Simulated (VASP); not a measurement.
# HfO2 (P1) in VASP: notebook, part 2 of 2

VASP 6.6.1. The steps go on from the part before.

### 3 Single point, PBE

This run uses another cell than the first one, of 12.73 Å³/atom.

Contents of INCAR:

```
PREC     = Accurate       # precision mode
ENCUT    = 520            # plane-wave cutoff, eV
EDIFF    = 1E-6           # SCF threshold, eV
ISMEAR   = 0              # smearing method
SIGMA    = 0.05           # smearing width, eV
LREAL    = F              # projectors in reciprocal space
LASPH    = T              # aspherical terms in the spheres
NELM     = 120            # most SCF steps
ALGO     = Normal         # electronic algorithm
ISIF     = 2              # what is computed and relaxed
LWAVE    = F              # write WAVECAR
LCHARG   = F              # write CHGCAR
GGA      = PE             # functional
NBANDS   = 106            # bands
GGA_COMPAT= F
```

Contents of KPOINTS:

```
regular mesh
0
Gamma
  2 2 2
```

Contents of POSCAR:

```
HfO2
1.0
    0.0000000000      5.3463280000      5.3463280000
    5.3463280000      0.0000000000      5.3463280000
    5.3463280000      5.3463280000      0.0000000000
Hf O
8 16
Direct
   -0.0240191960     -0.0099087635     -0.1202908800
   -0.1318550789      0.0293718418      0.4805776039
   -0.0716330910      0.4726228918      0.0193729229
   -0.0439212671      0.5482842616      0.4559979298
    0.4773396806      0.0492466044     -0.0945285250
    0.4469115064     -0.0312561257      0.4455808735
    0.4877342916      0.4926621599     -0.0421894242
    0.4054476269      0.5794719291      0.4481264524
   -0.0687407320      0.1932622727      0.0985974860
    0.3479718229     -0.0242898490      0.7536145369
    0.0729701769      0.6524123660      0.0769007251
    0.1208043165      0.6298675465      0.5042463725
    0.6259644002      0.1524506166      0.0118320462
    0.5748260301      0.1999515368      0.5257527222
    0.7611222132      0.5290737867      0.3174365658
    0.3794327621      0.7159173549      0.6602570961
    0.3147801631      0.3396525615      0.3011717575
    0.2483902035      0.3886189736      0.7958715777
    0.3655746524      0.9254331197      0.2011937913
    0.6130813523      0.6501181746      1.0073143660
    1.0734869802      0.0601062075      0.5745271334
    0.8043673153      0.4605249622      0.7513382082
    0.7739814130      0.8427138215      0.4204713029
    0.8140578917      0.8652305844      0.8236065015
```

Potentials or basis: VASP PAW PBE potentials, release 64 (Hf_pv, O).

On the command line:

```sh
$ cat potpaw_PBE.64/Hf_pv/POTCAR potpaw_PBE.64/O/POTCAR > POTCAR
$ mpirun -np 1 vasp_std > vasp.out
```

OUTCAR:

```text
PREC = Accurate
   ENCUT = 520
   EDIFF = 1E-6
   ISMEAR = 0
   LREAL = F
   LASPH = T
   NELM = 120
   ISIF = 2
   GGA = PE

 ion  position               nearest neighbor table
   1  0.976  0.990  0.880-  21 1.90  24 2.16  11 2.17  13 2.20  10 2.44   9 2.58  16 2.90  22 2.91
                             2 3.34   6 3.43   5 3.48   3 3.67   4 3.80   7 3.80   7 3.87
   2  0.868  0.029  0.481-  14 1.88  21 2.14  24 2.16  23 2.16   9 2.40  12 2.61   5 3.10   1 3.34
                             4 3.44   3 3.44   6 3.58   8 3.76   8 3.86
   3  0.928  0.473  0.019-   9 1.88  20 2.09  15 2.11  18 2.14  11 2.41  24 2.46  22 2.68   2 3.44
                             7 3.51   8 3.66   1 3.67   4 3.74   5 3.76
   4  0.956  0.548  0.456-  22 1.86  12 1.87  23 1.91  15 2.28  11 2.35  17 2.37   2 3.44   8 3.49
                             6 3.57   7 3.68   3 3.74   1 3.80
   5  0.477  0.049  0.905-  19 1.84  24 2.13  10 2.21  13 2.22  18 2.27  14 2.35  20 2.47   2 3.10
                             1 3.48   7 3.61   6 3.72   3 3.76   8 3.76   8 3.86
   6  0.447  0.969  0.446-  16 1.90  10 2.08  23 2.10  17 2.30  21 2.32  19 2.42  13 2.72  14 2.77
                             8 3.10   1 3.43   4 3.57   2 3.58   5 3.72   7 3.77   7 3.86
   7  0.488  0.493  0.958-  22 2.07  20 2.09  13 2.14  17 2.21  16 2.29  11 2.57   3 3.51   5 3.61
                             4 3.68   6 3.77   8 3.78   1 3.80   6 3.86   1 3.87
   8  0.405  0.579  0.448-  12 1.84  16 2.19  15 2.25  18 2.28  19 2.30  14 2.37  20 2.77   6 3.10
                             4 3.49   3 3.66   2 3.76   5 3.76   7 3.78   5 3.86   2 3.86
   9  0.931  0.193  0.099-   3 1.88   2 2.40   1 2.58
  10  0.348  0.976  0.754-   6 2.08   5 2.21   1 2.44
  11  0.073  0.652  0.077-   1 2.17   4 2.35   3 2.41   7 2.57
  12  0.121  0.630  0.504-   8 1.84   4 1.87   2 2.61
  13  0.626  0.152  0.012-   7 2.14   1 2.20   5 2.22   6 2.72
  14  0.575  0.200  0.526-   2 1.88   5 2.35   8 2.37   6 2.77
  15  0.761  0.529  0.317-   3 2.11   8 2.25   4 2.28
  16  0.379  0.716  0.660-   6 1.90   8 2.19   7 2.29   1 2.90
  17  0.315  0.340  0.301-   7 2.21   6 2.30   4 2.37
  18  0.248  0.389  0.796-   3 2.14   5 2.27   8 2.28
  19  0.366  0.925  0.201-   5 1.84   8 2.30   6 2.42
  20  0.613  0.650  0.007-   7 2.09   3 2.09   5 2.47   8 2.77
  21  0.073  0.060  0.575-   1 1.90   2 2.14   6 2.32
  22  0.804  0.461  0.751-   4 1.86   7 2.07   3 2.68   1 2.91
  23  0.774  0.843  0.420-   4 1.91   6 2.10   2 2.16
  24  0.814  0.865  0.824-   5 2.13   1 2.16   2 2.16   3 2.46

  LATTYP: Found a face centered cubic cell.
 ALAT       =    10.6926560000

  Lattice vectors:

 A1 = (   0.0000000000,   5.3463280000,   5.3463280000)
 A2 = (   5.3463280000,   0.0000000000,   5.3463280000)
 A3 = (   5.3463280000,   5.3463280000,   0.0000000000)

Analysis of symmetry for initial positions (statically):
=====================================================================
 Subroutine PRICEL returns:
 Original cell was already a primitive cell.

 Routine SETGRP: Setting up the symmetry group for a
 face centered cubic supercell.

 Subroutine GETGRP returns: Found  1 space group operations
 (whereof  1 operations were pure point group operations)
 out of a pool of 48 trial point group operations.

The static configuration has the point symmetry C_1 .

Analysis of symmetry for dynamics (positions and initial velocities):
=====================================================================
 Subroutine PRICEL returns:
 Original cell was already a primitive cell.

 Routine SETGRP: Setting up the symmetry group for a
 face centered cubic supercell.

 Subroutine GETGRP returns: Found  1 space group operations
 (whereof  1 operations were pure point group operations)
[... 114 lines left out ...]
   dimension x,y,z NGX =    56 NGY =   56 NGZ =   56
   dimension x,y,z NGXF=   112 NGYF=  112 NGZF=  112
   ions per type =               8  16
   NGX,Y,Z   is equivalent  to a cutoff of  12.31, 12.31, 12.31 a.u.
   NGXF,Y,Z  is equivalent  to a cutoff of  24.63, 24.63, 24.63 a.u.
 SYSTEM =  unknown system
   PREC   = accura    normal or accurate (medium, high low for compatibility)
   ISTART =      0    job   : 0-new  1-cont  2-samecut
   ICHARG =      2    charge: 1-file 2-atom 10-const
   ISPIN  =      1    spin polarized calculation?
   LNONCOLLINEAR =      F non collinear calculations
   LSORBIT =      F    spin-orbit coupling
   LASPH  =      T    aspherical Exc in radial PAW
   ENCUT  =  520.0 eV  38.22 Ry    6.18 a.u.  14.06 14.06 14.06*2*pi/ulx,y,z
   NELM   =    120;   NELMIN=  2; NELMDL= -5     # of ELM steps
   EDIFF  = 0.1E-05   stopping-criterion for ELM
   LREAL  =      F    real-space projection
   EDIFFG = 0.1E-04   stopping-criterion for IOM
   NSW    =      0    number of steps for IOM
   IBRION =     -1    ionic relax: 0-MD 1-quasi-New 2-CG
   NFREE  =      0    steps in history (QN), initial steepest desc. (CG)
   ISIF   =      2    stress and relaxation
   ISYM   =      2    0-nonsym 1-usesym 2-fastsym
   POTIM  = 0.5000    time-step for ionic-motion
   TEBEG  =    0.0;   TEEND  =   0.0 temperature during run
   PSTRESS=    0.0 pullay stress
   NELECT =     176.0000    total number of electrons
   NUPDOWN=      -1.0000    fix difference up-down
   EMIN   =  10.00;   EMAX   =-10.00  energy-range for DOS
   EFERMI =   0.00;   METHOD = LEGACY
   ISMEAR =     0;   SIGMA  =   0.05  broadening in eV -4-tet -1-fermi 0-gaus
   EFERMI_NEDOS =   21; number of points for ismear=-14 and -15
   IALGO  =     38    algorithm
   IMIX   =      4    mixing-type and parameters
     AMIX     =   0.40;   BMIX     =  1.00
     AMIX_MAG =   1.60;   BMIX_MAG =  1.00
  volume/ion in A,a.u.               =      12.73        85.94
  Fermi-wavevector in a.u.,A,eV,Ry     =   1.362009  2.573825 25.239756  1.855070
  Thomas-Fermi vector in A             =   2.488536
   LORBIT       =      0    0 simple, 1 ext, 2 COOP (PROOUT), +10 PAW based schemes
   GGA     = PE    functional components
   LHFCALC =     F    Hartree Fock is set to
   AEXX    =    0.0000 exact exchange contribution
   IVDW    =     0    specifies the selected vdW correction
   LEPSILON=     F    determine dielectric tensor
   LRPA    =     F    only Hartree local field effects (RPA)
 non-spin polarized calculation
 Gauss-broadening in eV      SIGMA  =   0.05
  energy-cutoff  :      520.00
  volume of cell :      305.63
 maximum number of plane-waves:      8291
   NGX = 29   NGY = 29   NGZ = 29

 number of electron     175.9999998 magnetization

 Free energy of the ion-electron system (eV)
  ---------------------------------------------------
  ext. energy  EPLUGINS =         0.00000000
  ---------------------------------------------------
  free energy    TOTEN  =      -231.29763211 eV

  energy without entropy =     -231.29763211  energy(sigma->0) =     -231.29763211

 E-fermi :   3.3705     XC(G=0): -10.9126

 val. band max:        3.1206563900   @ k =   0.5000   0.0000   0.5000
 cond. band min:       5.7686381852   @ k =   0.0000   0.0000   0.0000
 fundamental gap:      2.6479817952
 Fermi energy:         3.3705079880

 k-point     1 :       0.0000    0.0000    0.0000
  band No.  band energies     occupation
      1     -27.8939      2.00000
      2     -27.7810      2.00000
      3     -27.7323      2.00000
      4     -27.7092      2.00000
      5     -27.5954      2.00000
      6     -27.5085      2.00000
[... 813 lines left out ...]
     99       7.8096      0.00000
    100       7.9169      0.00000
 [bands above 100 left out]

------------------------ aborting loop because EDIFF is reached ----------------------------------------

  FORCE on cell =-STRESS in cart. coord.  units (eV):
  Direction    XX          YY          ZZ          XY          YZ          ZX
  --------------------------------------------------------------------------------------
  -------------------------------------------------------------------------------------
  Total       -8.7391565    -20.0768256     11.3652294      0.2382723      0.6802773     -1.1413719
  in kB      -45.8124278   -105.2467841     59.5788335      1.2490716      3.5661515     -5.9833025
  external PRESSURE =     -30.4934594 kB  Pullay stress =       0.0000000 kB

 VOLUME and BASIS-vectors are now :
 -----------------------------------------------------------------------------
  energy-cutoff  :      520.00
  volume of cell :      305.63
      direct lattice vectors                 reciprocal lattice vectors
     0.000000000  5.346328000  5.346328000    -0.093522133  0.093522133  0.093522133
     5.346328000  0.000000000  5.346328000     0.093522133 -0.093522133  0.093522133
     5.346328000  5.346328000  0.000000000     0.093522133  0.093522133 -0.093522133

 POSITION                                       TOTAL-FORCE (eV/Angst)
 -----------------------------------------------------------------------------------
      9.99657      9.92113     10.51127         1.178757      2.766629     -1.192893
      2.72636      7.21071      4.79842        -2.734979      0.138540      0.521726
      2.63037      5.06693      7.49015         1.906376     -1.791249      2.870762
      5.36922      7.54942      8.04282        -6.790124     -1.913430     -0.491914
      5.10424      7.39296      2.81530        -1.786530     -2.791107      0.149128
      7.56144      4.77156      7.56856         3.343213     -1.820392      3.805744
[... 16 lines left out ...]
      6.75340      6.38594      8.64338         2.290157     -2.155229      0.932218
      9.02908      8.75549      8.97803        -0.031750     -1.179729      1.764892
 -----------------------------------------------------------------------------------
    total drift:                                0.000304      0.000017     -0.000635

  FREE ENERGIE OF THE ION-ELECTRON SYSTEM (eV)
  ---------------------------------------------------
  free  energy   TOTEN  =      -231.2976321085 eV

  energy  without entropy=     -231.2976321085  energy(sigma->0) =     -231.29763211
```

Wall time 9.9 min (1 thread of Oxide Virtual Turin-like, shared host); peak memory 0.49 GiB.

What came out:

| Quantity | Value |
| --- | --- |
| Free energy | -231.2976 eV |
| Pressure | -3.0 GPa |
| Largest force | 7.072 eV/Å |
| Band gap on the k mesh | 2.65 eV (least direct gap 2.68 eV) |

Forces on the atoms (eV/Å):
```
Hf   1.179  2.767 -1.193
Hf  -2.735  0.139  0.522
Hf   1.906 -1.791  2.871
Hf  -6.790 -1.913 -0.492
Hf  -1.787 -2.791  0.149
Hf   3.343 -1.820  3.806
Hf   1.729 -0.036 -0.859
Hf  -2.002  3.605  0.387
O   -0.431  2.197 -2.120
O    1.990  0.098 -0.862
O   -0.003 -1.107  2.311
O    2.680 -1.868  1.997
O   -0.635 -0.537  0.686
O    1.194  0.540  1.752
O   -0.059  0.722 -1.437
O   -4.024  0.726 -2.386
O   -0.447  0.118  0.394
O    0.220  2.740  0.103
O    3.115  3.340 -3.292
O    0.039 -0.382 -3.975
O   -0.671 -2.450  1.515
O   -0.071  1.039 -2.575
O    2.290 -2.155  0.932
O   -0.032 -1.180  1.765
```

Levels at points of the mesh, in eV from the valence-band top:
| k point | band 84 | band 85 | band 86 | band 87 | band 88 | band 89 | band 90 | band 91 | band 92 | band 93 |
| --- | --- | --- | --- | --- | --- | --- | --- | --- | --- | --- |
| (0.00, 0.00, 0.00) | -0.85 | -0.60 | -0.53 | -0.44 | -0.04 | 2.65 | 3.09 | 3.10 | 3.60 | 3.79 |
| (0.50, 0.00, 0.00) | -0.78 | -0.70 | -0.63 | -0.47 | -0.14 | 2.85 | 3.18 | 3.45 | 3.52 | 3.86 |
| (0.00, 0.50, 0.00) | -0.76 | -0.70 | -0.58 | -0.41 | -0.32 | 2.73 | 3.08 | 3.55 | 3.67 | 3.74 |
| (0.00, 0.00, 0.50) | -0.89 | -0.86 | -0.59 | -0.42 | -0.07 | 2.79 | 3.14 | 3.46 | 3.53 | 3.78 |
| (0.50, 0.50, 0.50) | -0.82 | -0.74 | -0.58 | -0.44 | -0.25 | 2.91 | 3.30 | 3.51 | 3.66 | 3.83 |
| (0.50, 0.50, 0.00) | -0.81 | -0.74 | -0.63 | -0.33 | -0.11 | 2.70 | 3.08 | 3.50 | 3.56 | 3.92 |
| (0.00, 0.50, 0.50) | -0.92 | -0.65 | -0.60 | -0.38 | -0.17 | 2.92 | 3.27 | 3.49 | 3.62 | 3.71 |
| (0.50, 0.00, 0.50) | -0.87 | -0.64 | -0.54 | -0.34 | 0.00 | 2.87 | 3.28 | 3.53 | 3.73 | 3.82 |

Caveat: the k points lie up to 0.51 Å⁻¹ apart; spin-orbit coupling is left out, which moves the levels of the heavy elements; forces of over 1 eV/Å act on the atoms, so gaps and moduli don't describe the material at rest. A k mesh can miss the band edges.
